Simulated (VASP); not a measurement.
# HfCl2F2 (P1) in VASP: single point with PBE

Aim: the single point of HfCl2F2 with PBE.

Everything below comes from runs of VASP 6.6.1. Logs are shortened: lines on timing, memory, paths and dates and some standing lists are left out, and cuts for length are marked.

**1. The cell of the first run**

The typed cell holds 10 atoms: a = 3.751 Å, b = 5.783 Å, c = 11.528 Å, α = 98.52°, β = 90.71°, γ = 89.49°.

**2. Single point, PBE**

INCAR reads:

```
SYSTEM = HfCl2F2
PREC = Accurate
ENCUT = 600
EDIFF = 1E-6
ISMEAR = 0
SIGMA = 0.1
LREAL = .FALSE.
LASPH = .TRUE.
NELM = 120
ALGO = Normal
ISIF = 2
LWAVE = .FALSE.
LCHARG = .TRUE.
GGA = PE
LELF = .TRUE.
LVHAR = .TRUE.
NBANDS = 49
GGA_COMPAT = .FALSE.
```

KPOINTS reads:

```
regular mesh
0
G
  4 4 2
  0 0 0
```

POSCAR reads:

```
HfCl2F2
1.0
   -0.0050115307     -0.0265223073      3.7511227788
    3.7754826344     -4.3809198173      0.0250722692
    7.5219273056      8.7359822587     -0.0710851594
Hf Cl F
2 4 4
Direct
    0.0507170105      0.9972382858      0.4999728293
    0.0523886152      0.0025725849      0.0000080970
    0.5141738574      0.2347602148      0.1150129429
    0.5124479710      0.2291595399      0.6151257091
    0.5101090307      0.7654106515      0.3847873257
    0.5118176778      0.7706446646      0.8848775977
   -0.0303175251      0.7874355213      0.1096511604
   -0.0320164142      0.7819167573      0.6095335301
   -0.0455852586      0.2128795994      0.3905702251
   -0.0437349647      0.2179821807      0.8904605826
```

Potentials or basis: VASP PAW PBE potentials, release 64 (Hf_pv, Cl, F).

Run with:

```
> cat potpaw_PBE.64/Hf_pv/POTCAR potpaw_PBE.64/Cl/POTCAR potpaw_PBE.64/F/POTCAR > POTCAR
> mpirun -np 1 vasp_std > vasp.out
```

OUTCAR:

```text
SYSTEM = HfCl2F2
   PREC = Accurate
   ENCUT = 600
   EDIFF = 1E-6
   ISMEAR = 0
   LREAL = .FALSE.
   LASPH = .TRUE.
   NELM = 120
   ISIF = 2
   GGA = PE

 ion  position               nearest neighbor table
   1  0.051  0.997  0.500-   9 1.93   8 1.93   4 2.45   5 2.45   5 2.67   4 2.67
   2  0.052  0.003  0.000-  10 1.93   7 1.93   3 2.45   6 2.45   6 2.67   3 2.67
   3  0.514  0.235  0.115-   2 2.45   2 2.67
   4  0.512  0.229  0.615-   1 2.45   1 2.67
   5  0.510  0.765  0.385-   1 2.45   1 2.67
   6  0.512  0.771  0.885-   2 2.45   2 2.67
   7  0.970  0.787  0.110-   2 1.93
   8  0.968  0.782  0.610-   1 1.93
   9  0.954  0.213  0.391-   1 1.93
  10  0.956  0.218  0.890-   2 1.93

  LATTYP: Found a triclinic cell.
 ALAT       =     6.8655929247
 B/A-ratio  =     2.1954300910
 C/A-ratio  =     0.5463795960
 COS(alpha) =     0.0027130921
 COS(beta)  =     0.5389509354
 COS(gamma) =     0.5524841699

  Lattice vectors:

 A1 = (  -3.7804941651,   4.3543975100,   3.7260505096)
 A2 = ( -15.0728925744,   0.0258573759,   0.0209406210)
 A3 = (  -0.0050115307,  -0.0265223073,   3.7511227788)

Analysis of symmetry for initial positions (statically):
=====================================================================
 Subroutine PRICEL returns:
 Original cell was already a primitive cell.

 Routine SETGRP: Setting up the symmetry group for a
 triclinic supercell.

 Subroutine GETGRP returns: Found  1 space group operations
 (whereof  1 operations were pure point group operations)
 out of a pool of  2 trial point group operations.

The static configuration has the point symmetry C_1 .

Analysis of symmetry for dynamics (positions and initial velocities):
=====================================================================
 Subroutine PRICEL returns:
 Original cell was already a primitive cell.

 Routine SETGRP: Setting up the symmetry group for a
 triclinic supercell.

 Subroutine GETGRP returns: Found  1 space group operations
 (whereof  1 operations were pure point group operations)
 out of a pool of  2 trial point group operations.

The dynamic configuration has the point symmetry C_1 .

 Subroutine INISYM returns: Found  1 space group operations
 (whereof  1 operations are pure point group operations),
 and found     1 'primitive' translations

----------------------------------------------------------------------------------------

                                     Primitive cell

  volume of cell :     247.3196

  direct lattice vectors                    reciprocal lattice vectors
    -0.005011531 -0.026522307  3.751122779     0.000373555  0.001847701  0.266600412
     3.775482634 -4.380919817  0.025072269     0.132491947 -0.114084430 -0.000629623
     7.521927306  8.735982259 -0.071085159     0.066443187  0.057263654  0.000493651

  length of vectors
     3.751219888  5.783368931 11.528305579     0.266607076  0.174842128  0.087715830

  position of ions in fractional coordinates (direct lattice)
     0.050717011  0.997238286  0.499972829
     0.052388615  0.002572585  0.000008097
     0.514173857  0.234760215  0.115012943
     0.512447971  0.229159540  0.615125709
     0.510109031  0.765410651  0.384787326
     0.511817678  0.770644665  0.884877598
     0.969682475  0.787435521  0.109651160
     0.967983586  0.781916757  0.609533530
     0.954414741  0.212879599  0.390570225
     0.956265035  0.217982181  0.890460583

  ion indices of the primitive-cell ions
   primitive index   ion index
                 1           1
                 2           2
                 3           3
                 4           4
                 5           5
                 6           6
                 7           7
                 8           8
                 9           9
                10          10

----------------------------------------------------------------------------------------

 KPOINTS: regular mesh

Automatic generation of k-mesh.
 Grid dimensions read from file:
 generate k-points for:    4    4    2

 Generating k-lattice:

  Cartesian coordinates                     Fractional coordinates (reciprocal lattice)
     0.000093389  0.000461925  0.066650103     0.250000000 -0.000000000 -0.000000000
     0.033122987 -0.028521107 -0.000157406     0.000000000  0.250000000 -0.000000000
     0.033221594  0.028631827  0.000246826     0.000000000 -0.000000000  0.500000000

  Length of vectors
     0.066651769  0.043710532  0.043857915

  Shift w.r.t. Gamma in fractional coordinates (k-lattice)
     0.000000000  0.000000000  0.000000000

 Subroutine IBZKPT returns following result:
 ===========================================

 Found     20 irreducible k-points:

 Following reciprocal coordinates:
            Coordinates               Weight
  0.000000  0.000000  0.000000      1.000000
  0.250000 -0.000000 -0.000000      2.000000
  0.500000 -0.000000 -0.000000      1.000000
  0.000000  0.250000  0.000000      2.000000
  0.250000  0.250000 -0.000000      2.000000
  0.500000  0.250000  0.000000      2.000000
[... 12 lines left out ...]
  0.250000  0.500000  0.500000      2.000000
  0.500000  0.500000  0.500000      1.000000
   k-points           NKPTS =     20   k-points in BZ     NKDIM =     20   number of bands    NBANDS=     49
   number of dos      NEDOS =    301   number of ions     NIONS =     10
   total plane-waves  NPLWV = 138240
   dimension x,y,z NGX =    30 NGY =   48 NGZ =   96
   dimension x,y,z NGXF=    60 NGYF=   96 NGZF=  192
   ions per type =               2   4   4
   NGX,Y,Z   is equivalent  to a cutoff of  13.30, 13.80, 13.84 a.u.
   NGXF,Y,Z  is equivalent  to a cutoff of  26.59, 27.60, 27.69 a.u.
 SYSTEM =  HfCl2F2
   PREC   = accura    normal or accurate (medium, high low for compatibility)
   ISTART =      0    job   : 0-new  1-cont  2-samecut
   ICHARG =      2    charge: 1-file 2-atom 10-const
   ISPIN  =      1    spin polarized calculation?
   LNONCOLLINEAR =      F non collinear calculations
   LSORBIT =      F    spin-orbit coupling
   LASPH  =      T    aspherical Exc in radial PAW
   ENCUT  =  600.0 eV  44.10 Ry    6.64 a.u.   7.49 11.55 23.02*2*pi/ulx,y,z
   NELM   =    120;   NELMIN=  2; NELMDL= -5     # of ELM steps
   EDIFF  = 0.1E-05   stopping-criterion for ELM
   LREAL  =      F    real-space projection
   EDIFFG = 0.1E-04   stopping-criterion for IOM
   NSW    =      0    number of steps for IOM
   IBRION =     -1    ionic relax: 0-MD 1-quasi-New 2-CG
   NFREE  =      0    steps in history (QN), initial steepest desc. (CG)
   ISIF   =      2    stress and relaxation
   ISYM   =      2    0-nonsym 1-usesym 2-fastsym
   POTIM  = 0.5000    time-step for ionic-motion
   TEBEG  =    0.0;   TEEND  =   0.0 temperature during run
   PSTRESS=    0.0 pullay stress
   NELECT =      76.0000    total number of electrons
   NUPDOWN=      -1.0000    fix difference up-down
   EMIN   =  10.00;   EMAX   =-10.00  energy-range for DOS
   EFERMI =   0.00;   METHOD = LEGACY
   ISMEAR =     0;   SIGMA  =   0.10  broadening in eV -4-tet -1-fermi 0-gaus
   EFERMI_NEDOS =   21; number of points for ismear=-14 and -15
   IALGO  =     38    algorithm
   IMIX   =      4    mixing-type and parameters
     AMIX     =   0.40;   BMIX     =  1.00
     AMIX_MAG =   1.60;   BMIX_MAG =  1.00
  volume/ion in A,a.u.               =      24.73       166.90
  Fermi-wavevector in a.u.,A,eV,Ry     =   1.104739  2.087655 16.605219  1.220449
  Thomas-Fermi vector in A             =   2.241217
   LORBIT       =      0    0 simple, 1 ext, 2 COOP (PROOUT), +10 PAW based schemes
   GGA     = PE    functional components
   LHFCALC =     F    Hartree Fock is set to
   AEXX    =    0.0000 exact exchange contribution
   IVDW    =     0    specifies the selected vdW correction
   LEPSILON=     F    determine dielectric tensor
   LRPA    =     F    only Hartree local field effects (RPA)
 non-spin polarized calculation
 Gauss-broadening in eV      SIGMA  =   0.10
  energy-cutoff  :      600.00
  volume of cell :      247.32
 maximum number of plane-waves:      8280
 NGX is ok and might be reduce to    30
   NGX = 15   NGY = 23   NGZ = 47

 number of electron      76.0000008 magnetization

 Free energy of the ion-electron system (eV)
  ---------------------------------------------------
  ext. energy  EPLUGINS =         0.00000000
  ---------------------------------------------------
  free energy    TOTEN  =       -61.03389149 eV

  energy without entropy =      -61.03389149  energy(sigma->0) =      -61.03389149

 E-fermi :  -2.0619     XC(G=0):  -7.7151

 val. band max:       -2.5886028860   @ k =   0.0000   0.0000   0.0000
 cond. band min:       1.0080773444   @ k =   0.0000   0.0000   0.0000
 fundamental gap:      3.5966802304
 Fermi energy:        -2.0619389049

 k-point     1 :       0.0000    0.0000    0.0000
  band No.  band energies     occupation
      1     -31.9881      2.00000
      2     -31.9869      2.00000
      3     -31.8837      2.00000
      4     -31.8823      2.00000
      5     -31.8019      2.00000
      6     -31.8006      2.00000
[... 41 lines left out ...]
     48       4.9975      0.00000
     49       6.0800      0.00000

 k-point     2 :       0.2500   -0.0000   -0.0000
  band No.  band energies     occupation
      1     -31.9845      2.00000
      2     -31.9832      2.00000
      3     -31.8738      2.00000
      4     -31.8724      2.00000
      5     -31.8504      2.00000
      6     -31.8491      2.00000
[... 41 lines left out ...]
     48       5.6066      0.00000
     49       5.9729      0.00000

 k-point     3 :       0.5000   -0.0000   -0.0000
  band No.  band energies     occupation
      1     -31.9808      2.00000
      2     -31.9795      2.00000
      3     -31.8984      2.00000
      4     -31.8970      2.00000
      5     -31.8639      2.00000
      6     -31.8625      2.00000
[... 41 lines left out ...]
     48       5.6525      0.00000
     49       6.9939      0.00000

 k-point     4 :       0.0000    0.2500    0.0000
  band No.  band energies     occupation
      1     -31.9883      2.00000
      2     -31.9870      2.00000
      3     -31.8837      2.00000
      4     -31.8823      2.00000
      5     -31.8019      2.00000
      6     -31.8006      2.00000
[... 769 lines left out ...]
     48       4.6757      0.00000
     49       6.4848      0.00000

 k-point    19 :       0.2500    0.5000    0.5000
  band No.  band energies     occupation
      1     -31.9847      2.00000
      2     -31.9834      2.00000
      3     -31.8739      2.00000
      4     -31.8725      2.00000
      5     -31.8504      2.00000
      6     -31.8491      2.00000
[... 41 lines left out ...]
     48       5.4997      0.00000
     49       7.1948      0.00000

 k-point    20 :       0.5000    0.5000    0.5000
  band No.  band energies     occupation
      1     -31.9810      2.00000
      2     -31.9797      2.00000
      3     -31.8983      2.00000
      4     -31.8970      2.00000
      5     -31.8639      2.00000
      6     -31.8626      2.00000
[... 41 lines left out ...]
     48       5.5120      0.00000
     49       6.9316      0.00000

------------------------ aborting loop because EDIFF is reached ----------------------------------------

  FORCE on cell =-STRESS in cart. coord.  units (eV):
  Direction    XX          YY          ZZ          XY          YZ          ZX
  --------------------------------------------------------------------------------------
  -------------------------------------------------------------------------------------
  Total       -0.7848433     -1.6046537     -0.9524241     -0.0028460      0.0386005      0.0075625
  in kB       -5.0843448    -10.3952118     -6.1699606     -0.0184369      0.2500607      0.0489913
  external PRESSURE =      -7.2165057 kB  Pullay stress =       0.0000000 kB

 VOLUME and BASIS-vectors are now :
 -----------------------------------------------------------------------------
  energy-cutoff  :      600.00
  volume of cell :      247.32
      direct lattice vectors                 reciprocal lattice vectors
    -0.005011531 -0.026522307  3.751122779     0.000373555  0.001847701  0.266600412
     3.775482634 -4.380919817  0.025072269     0.132491947 -0.114084430 -0.000629623
     7.521927306  8.735982259 -0.071085159     0.066443187  0.057263654  0.000493651

 POSITION                                       TOTAL-FORCE (eV/Angst)
 -----------------------------------------------------------------------------------
      7.52556     -0.00241      0.17971         0.001109      0.001395     -0.038695
      0.00951     -0.01259      0.19658        -0.000158      0.001289     -0.038348
      1.74888     -0.03735      1.92644        -0.091443      0.001966     -0.025064
      5.48955      4.35621      1.88427        -0.091360      0.000104     -0.025046
      5.78158     -0.00524      1.90532         0.091683     -0.001107     -0.024769
      9.56298      4.34057      1.87631         0.091452      0.000013     -0.025158
      3.79288     -2.51750      3.64935        -0.003378     -0.179486      0.042492
      7.53213      1.87369      3.60730        -0.002174     -0.180319      0.043029
      3.73678      2.45409      3.55770         0.002667      0.177217      0.045843
      7.51618      6.79872      3.52923         0.001602      0.178928      0.045717
 -----------------------------------------------------------------------------------
    total drift:                                0.000456      0.000145     -0.000301

  FREE ENERGIE OF THE ION-ELECTRON SYSTEM (eV)
  ---------------------------------------------------
  free  energy   TOTEN  =       -61.0338914911 eV

  energy  without entropy=      -61.0338914911  energy(sigma->0) =      -61.03389149
```

Run time: 6.8 min. Hardware: 1 thread of Oxide Virtual Turin-like, shared host; peak memory 0.45 GiB.

What came out:

```
Free energy            : -61.0339 eV
Pressure               : -0.7 GPa
Largest force          : 0.185 eV/Å
Band gap on the k mesh : 3.60 eV
```

Forces on the atoms (eV/Å):
```
Hf   0.001  0.001 -0.039
Hf   0.000  0.001 -0.038
Cl  -0.091  0.002 -0.025
Cl  -0.091  0.000 -0.025
Cl   0.092 -0.001 -0.025
Cl   0.091  0.000 -0.025
F   -0.003 -0.179  0.042
F   -0.002 -0.180  0.043
F    0.003  0.177  0.046
F    0.002  0.179  0.046
```

Caveat: spin-orbit coupling is left out, which moves the levels of the heavy elements. A k mesh can miss the band edges.
